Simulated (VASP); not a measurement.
# Hg (I4_1/amd) in VASP: notebook, part 2 of 2

VASP 6.6.1. The steps go on from the part before.

**4. Single point, PBE**

This run uses another cell than the first one, of 28.96 Å³/atom.

The input, INCAR:

```
PREC = Accurate
ENCUT = 520
EDIFF = 1E-6
ISMEAR = -1
SIGMA = 0.1
LREAL = False
LASPH = True
NELM = 100
ALGO = Normal
ISIF = 2
LWAVE = False
LCHARG = False
GGA = PE
NBANDS = 19
```

The input, KPOINTS:

```
regular mesh
0
Gamma
  14 14 14
```

The input, POSCAR:

```
Hg
1.0
   -3.0071116886      3.0071116886      1.6012935410
    3.0071116886     -3.0071116886      1.6012935410
    3.0071116886      3.0071116886     -1.6012935410
Hg
2
Direct
   -0.3750000000     -0.1250000000     -0.2500000000
    0.3750000000      0.1250000000      0.2500000000
```

Potentials or basis: VASP PAW PBE potentials, release 64 (Hg).

Started as:

```sh
cat potpaw_PBE.64/Hg/POTCAR > POTCAR
mpirun -np 1 vasp_std > vasp.out
```

OUTCAR:

```text
PREC = Accurate
   ENCUT = 520
   EDIFF = 1E-6
   ISMEAR = -1
   LREAL = False
   LASPH = True
   NELM = 100
   ISIF = 2
   GGA = PE

 ion  position               nearest neighbor table
   1  0.625  0.875  0.750-   2 3.11   2 3.11   2 3.11   2 3.11   2 3.85   2 3.85   2 3.85   2 3.85

   2  0.375  0.125  0.250-   1 3.11   1 3.11   1 3.11   1 3.11   1 3.85   1 3.85   1 3.85   1 3.85

  LATTYP: Found a body centered tetragonal cell.
 ALAT       =     6.0142233772
 C/A-ratio  =     0.5325021838
[... 719 lines left out ...]

------------------------ aborting loop because EDIFF is reached ----------------------------------------

  FORCE on cell =-STRESS in cart. coord.  units (eV):
  Direction    XX          YY          ZZ          XY          YZ          ZX
  --------------------------------------------------------------------------------------
  -------------------------------------------------------------------------------------
  Total        0.0559717      0.0559717      0.0585353      0.0000000     -0.0000000      0.0000000
  in kB        1.5482785      1.5482785      1.6191917      0.0000000     -0.0000000      0.0000000
  external PRESSURE =       1.5719162 kB  Pullay stress =       0.0000000 kB

 VOLUME and BASIS-vectors are now :
 -----------------------------------------------------------------------------
  energy-cutoff  :      520.00
  volume of cell :       57.92
      direct lattice vectors                 reciprocal lattice vectors
    -3.007111689  3.007111689  1.601293541     0.000000000  0.166272507  0.312247559
     3.007111689 -3.007111689  1.601293541     0.166272507  0.000000000  0.312247559
     3.007111689  3.007111689 -1.601293541     0.166272507  0.166272507  0.000000000

 POSITION                                       TOTAL-FORCE (eV/Angst)
 -----------------------------------------------------------------------------------
      3.00711      1.50356      1.20097         0.000000     -0.000000      0.000000
      0.00000      1.50356      0.40032        -0.000000      0.000000     -0.000000
 -----------------------------------------------------------------------------------
    total drift:                               -0.000000     -0.000000      0.000000

  FREE ENERGIE OF THE ION-ELECTRON SYSTEM (eV)
  ---------------------------------------------------
  free  energy   TOTEN  =        -0.3478612206 eV

  energy  without entropy=       -0.3293076489  energy(sigma->0) =       -0.33858443
```

Run time: 3.1 min. Hardware: 1 thread of AMD EPYC 9R14 (Zen 4), shared host; peak memory 0.33 GiB.

Results:

```
Free energy            : -0.3479 eV
Pressure               : 0.2 GPa
Band gap on the k mesh : zero (bands 12 and 13 overlap by 2.92 eV)
```

Levels at points of the mesh, in eV from the Fermi level:
| k point | band 9 | band 10 | band 11 | band 12 | band 13 | band 14 | band 15 | band 16 |
| --- | --- | --- | --- | --- | --- | --- | --- | --- |
| (0.00, 0.00, 0.00) | -6.20 | -5.89 | -5.52 | 0.67 | 1.88 | 1.88 | 7.38 | 10.32 |
| (0.50, 0.00, 0.00) | -5.90 | -5.70 | -2.30 | -1.53 | 1.97 | 2.35 | 3.21 | 6.94 |
| (0.50, 0.50, 0.00) | -6.01 | -6.01 | -5.11 | -5.11 | 5.24 | 5.24 | 5.65 | 5.65 |
| (0.50, 0.50, 0.50) | -6.17 | -6.17 | -2.81 | -2.81 | -1.31 | -1.31 | 10.02 | 10.02 |

Caveat: spin-orbit coupling is left out, which moves the levels of the heavy elements.

**5. Relaxation of shape and atoms at fixed volume, PBE**

This run uses another cell than the first one, of 11.58 Å³/atom.

The input, INCAR:

```
SYSTEM = Hg
ALGO     = Normal         ! electronic algorithm
EDIFF    = 1E-6           ! SCF threshold, eV
EDIFFG   = -0.005         ! ionic threshold
ENCUT    = 600            ! plane-wave cutoff, eV
GGA      = PE             ! functional
IBRION   = 2              ! ionic algorithm
ISIF     = 4              ! what is computed and relaxed
ISMEAR   = -1             ! smearing method
LASPH    = .TRUE.         ! aspherical terms in the spheres
LCHARG   = .FALSE.        ! write CHGCAR
LREAL    = .FALSE.        ! projectors in reciprocal space
LWAVE    = .FALSE.        ! write WAVECAR
NELM     = 80             ! most SCF steps
NSW      = 50             ! ionic steps
PREC     = Accurate       ! precision mode
SIGMA    = 0.1            ! smearing width, eV
```

The input, KPOINTS:

```
k-points
0
G
  14 14 14
  0 0 0
```

The input, POSCAR:

```
Hg
1.0
   -2.2156588361      2.2156588361      1.1798431687
    2.2156588361     -2.2156588361      1.1798431687
    2.2156588361      2.2156588361     -1.1798431687
Hg
2
Direct
   -0.3750000000     -0.1250000000     -0.2500000000
    0.3750000000      0.1250000000      0.2500000000
```

Started as:

```sh
cat potpaw_PBE.64/Hg/POTCAR > POTCAR
mpirun -np 1 vasp_std > vasp.out
```

Run time: 4.3 min. Hardware: 1 thread of AMD EPYC 9R14 (Zen 4), shared host; peak memory 0.21 GiB.

Results (log left out):

| Quantity | Value |
| --- | --- |
| Free energy | 14.0763 eV |
| Energy gained by relaxing | 14.4 meV/atom |
| Ionic steps | 7 |
| Pressure after relaxing | 374.2 GPa |
| Band gap on the k mesh | zero (bands 12 and 13 overlap by 6.82 eV) |

Step by step:
| step | energy change (eV) | largest force (eV/Å) | pressure (GPa) | volume (Å³) |
| --- | --- | --- | --- | --- |
| 1 | 0.0000 | 0.0000 | 374.51 | 23.17 |
| 2 | 0.2781 | 0.0000 | 382.92 | 23.17 |
| 3 | -0.0287 | 0.0000 | 374.23 | 23.17 |
| 4 | -0.0287 | 0.0000 | 374.24 | 23.17 |
| 5 | -0.0287 | 0.0000 | 374.25 | 23.17 |
| 6 | -0.0287 | 0.0000 | 374.21 | 23.17 |
| 7 | -0.0287 | 0.0000 | 374.24 | 23.17 |

Final structure:
```cif
data_structure
_symmetry_space_group_name_H-M 'P 1'
_symmetry_Int_Tables_number 1
_cell_length_a 3.3651
_cell_length_b 3.3651
_cell_length_c 3.3651
_cell_angle_alpha 96.840
_cell_angle_beta 96.840
_cell_angle_gamma 139.624
_cell_volume 23.17
loop_
_atom_site_label
_atom_site_type_symbol
_atom_site_fract_x
_atom_site_fract_y
_atom_site_fract_z
_atom_site_occupancy
Hg1 Hg 0.62500 0.87500 0.75000 1
Hg2 Hg 0.37500 0.12500 0.25000 1
```

Levels at points of the mesh, in eV from the Fermi level:
| k point | band 10 | band 11 | band 12 | band 13 | band 14 | band 15 |
| --- | --- | --- | --- | --- | --- | --- |
| (0.00, 0.00, 0.00) | -8.23 | -6.50 | -0.91 | -0.91 | 7.99 | 10.92 |
| (0.50, 0.00, 0.00) | -8.49 | -4.36 | -0.34 | 1.78 | 3.01 | 7.70 |
| (0.50, 0.50, 0.00) | -9.25 | -8.91 | -8.91 | 7.77 | 7.77 | 9.50 |
| (0.50, 0.50, 0.50) | -9.79 | -8.38 | -8.38 | -1.22 | -1.22 | 16.15 |

Caveat: spin-orbit coupling is left out, which moves the levels of the heavy elements.

**6. Summary**

| task | cell | cutoff (eV) | gap on the mesh (eV) | pressure (GPa) |
| --- | --- | --- | --- | --- |
| single point | a = 4.467 Å, angles 97.1, 97.1, 138.7°, 2 atoms | 520 | none | 1.2 |
| single point | a = 4.544 Å, angles 97.1, 97.1, 138.7°, 2 atoms | 520 | none | 0.2 |
| relaxation of shape and atoms at fixed volume | relaxed from a = 3.348 Å, angles 97.1, 97.1, 138.7°, 2 atoms | 600 | none | 374.2 |

Alike in all rows: level PBE; potentials or basis VASP PAW PBE potentials, release 64 (Hg); no spin polarisation; k mesh 14 × 14 × 14; smearing fermi-dirac 0.1 eV.

Caveats: spin-orbit coupling is left out, which moves the levels of the heavy elements.

Total energies depend on the potentials used, so only differences within one code and one set of settings carry meaning.
